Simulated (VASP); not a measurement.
A run of VASP 6.6.1:

INCAR

```
PREC = Accurate
ENCUT = 520
EDIFF = 1E-7
ISMEAR = 0
SIGMA = 0.1
LREAL = False
LASPH = True
NELM = 100
ALGO = Normal
ISIF = 2
LWAVE = False
LCHARG = False
GGA = PE
NBANDS = 28
```

File KPOINTS:

```
Automatic mesh
0
Gamma
  6 6 2
```

Contents of POSCAR:

```
Y2SiClF
1.0
    3.7311709239      0.0000000000      0.0000000000
   -1.8655854619      3.2312888059      0.0000000000
    0.0000000000      0.0000000000     11.2257941356
Y Si Cl F
2 1 1 1
Direct
    0.0000000000      0.0000000000      0.0064106256
    0.3333333333      0.6666666667      0.4548407167
    0.0000000000      0.0000000000      0.2738948532
    0.6666666667      0.3333333333      0.6015047778
    0.0000000000      0.0000000000      0.8298544867
```

Potentials or basis: VASP PAW PBE potentials, release 64 (Y_sv, Si, Cl, F).

The run is started by

```console
$ cat potpaw_PBE.64/Y_sv/POTCAR potpaw_PBE.64/Si/POTCAR potpaw_PBE.64/Cl/POTCAR potpaw_PBE.64/F/POTCAR > POTCAR
$ mpirun -np 1 vasp_std > vasp.out
```

Hardware: 1 thread of Intel Xeon 8259CL, on a shared host.

Question: Estimate the wall time of this run.

Answer: Wall time 120 s on 1 thread of Intel Xeon 8259CL, with other jobs on the host, peak memory 0.28 GiB. Counts: scf iterations 19, k points 14.
